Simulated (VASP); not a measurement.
Here is a VASP 6.6.1 calculation.

INCAR

```
ALGO     = Normal         # electronic algorithm
EDIFF    = 1E-6           # SCF threshold, eV
ENCUT    = 700            # plane-wave cutoff, eV
GGA      = PS             # functional
GGA_COMPAT= F            
ISIF     = 2              # what is computed and relaxed
ISMEAR   = 0              # smearing method
LASPH    = T              # aspherical terms in the spheres
LCHARG   = F              # write CHGCAR
LREAL    = F              # projectors in reciprocal space
LWAVE    = F              # write WAVECAR
NBANDS   = 16             # bands
NELM     = 120            # most SCF steps
PREC     = Accurate       # precision mode
SIGMA    = 0.15           # smearing width, eV
```

The input KPOINTS:

```
k-points
0
Gamma
  18 18 18
```

Contents of POSCAR:

```
TaN
1.0
    0.0000000000      2.1790000000      2.1790000000
    2.2225800000      0.0000000000      2.1790000000
    2.2225800000      2.1790000000      0.0000000000
Ta N
1 1
Direct
    0.5000000000      0.5000000000      0.5000000000
    0.0000000000      0.0000000000      0.0000000000
```

Potentials or basis: VASP PAW PBE potentials, release 64 (Ta_sv_GW, N).

Run with:

```bash
$ cat potpaw_PBE.64/Ta_sv_GW/POTCAR potpaw_PBE.64/N/POTCAR > POTCAR
$ mpirun -np 1 vasp_std > vasp.out
```

Predict the band gap on the k mesh.

zero (bands 9 and 10 overlap by 3.93 eV).

Estimate the pressure.

-2.4 GPa.

Stress tensor (GPa, compression positive):
```
-10.19   0.00   0.00
  0.00   1.53   0.00
  0.00   0.00   1.53
```

Caveat: the cell differs from its parent crystal (strain +0.0200 x Voigt [1, 0, 0, 0, 0, 0]); the stress differs along the axes, from -10 to 2 GPa; the PAW data sets were made with another functional, which shifts forces and pressure a little; spin-orbit coupling is left out, which moves the levels of the heavy elements.

Run time: the PBEsol single point behind this (2 atoms in its input) took 5.1 min on one MPI rank of Intel Xeon Platinum 8375C (Ice Lake). The host was shared with other jobs, which can slow a run.
